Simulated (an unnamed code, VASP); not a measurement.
# V: VASP beside the unnamed code

Contents of INCAR:

```
PREC     = Accurate       # precision mode
ENCUT    = 500            # plane-wave cutoff, eV
EDIFF    = 1E-6           # SCF threshold, eV
ISMEAR   = -1             # smearing method
SIGMA    = 0.1            # smearing width, eV
LREAL    = False          # projectors in reciprocal space
LASPH    = True           # aspherical terms in the spheres
NELM     = 200            # most SCF steps
ALGO     = Normal         # electronic algorithm
ISIF     = 2              # what is computed and relaxed
LWAVE    = False          # write WAVECAR
LCHARG   = False          # write CHGCAR
ISPIN    = 2              # spin polarisation
MAGMOM   = 0 2            # initial moments
LORBIT   = 11             # projections on sites
LMAXMIX  = 4              # l up to which the mixer works
LDAU     = True           # DFT+U
LDAUTYPE = 2            
LDAUL    = 2              # shell
LDAUU    = 4.3            # U, eV
LDAUJ    = 0            
LDAUPRINT= 1            
GGA      = PE             # functional
NBANDS   = 24             # bands
GGA_COMPAT= False
```

KPOINTS

```
Automatic mesh
0
Gamma
  10 10 10
```

POSCAR

```
V
1.0
    3.0240000000      0.0000000000      0.0000000000
    0.0000000000      3.0240000000      0.0000000000
    0.0000000000      0.0000000000      3.0240000000
V
2
Direct
    0.0000000000      0.0000000000      0.0000000000
    0.5000000000      0.5000000000      0.5000000000
```

Input for the unnamed code:

```yaml
crystal:
  lattice:
    - [3.024, 0.0, 0.0]
    - [0.0, 3.024, 0.0]
    - [0.0, 0.0, 3.024]
  atoms:
    - { symbol: V, position: [0.0, 0.0, 0.0] }
    - { symbol: V, position: [0.5, 0.5, 0.5], spin: 2.0 }
magnetization:
  spin_polarized: true
hamiltonian:
  xc: pbe
  pseudopotentials: { kind: paw }
  hubbard: { sites: [{ species: V, l: d, u_eff: 4.3 }] }
basis:
  ecutwfc: 420
kpoints:
  mp_grid: { grid: [10, 10, 10] }
scf:
  occupations: { method: fermi_dirac, width: 0.1 }
  lower_state_search: "off"
output:
  forces: true
  stress: true
```

Alike in both runs: task single point; functional PBE; k mesh 10 × 10 × 10; occupations fermi-dirac, width 0.1 eV; collinear spin; Hubbard terms V d U = 4.3 eV.

|  | VASP | unnamed code |
| --- | --- | --- |
| version | VASP 6.6.1 | unnamed code |
| potentials or method | VASP PAW PBE potentials, release 64 (V_sv) | PAW, plane waves, scalar-relativistic |
| plane-wave cutoff (eV) | 500 | 420 |
| valence electrons in the cell | 26 | 26 |

VASP gave:

```
pressure (GPa)                                                : 23.2
net moment per atom (μB)                                      : 0.84
size of the moment on the site where the two differ most (μB) : 1.06
```

Task: What did the unnamed code give for the same quantities?

Result: Pressure (GPa): 38.3; net moment per atom (μB): 0.00; size of the moment on the site where the two differ most (μB): 2.48.

The net moments are unlike, so the other rows may belong to different states. Site moments also hang on the region over which each program counts them. The programs project onto different local orbitals, so the same U acts differently, and such runs can settle in different states. The unnamed code's warnings: filled band counts differ across k points, seeded moment not kept.
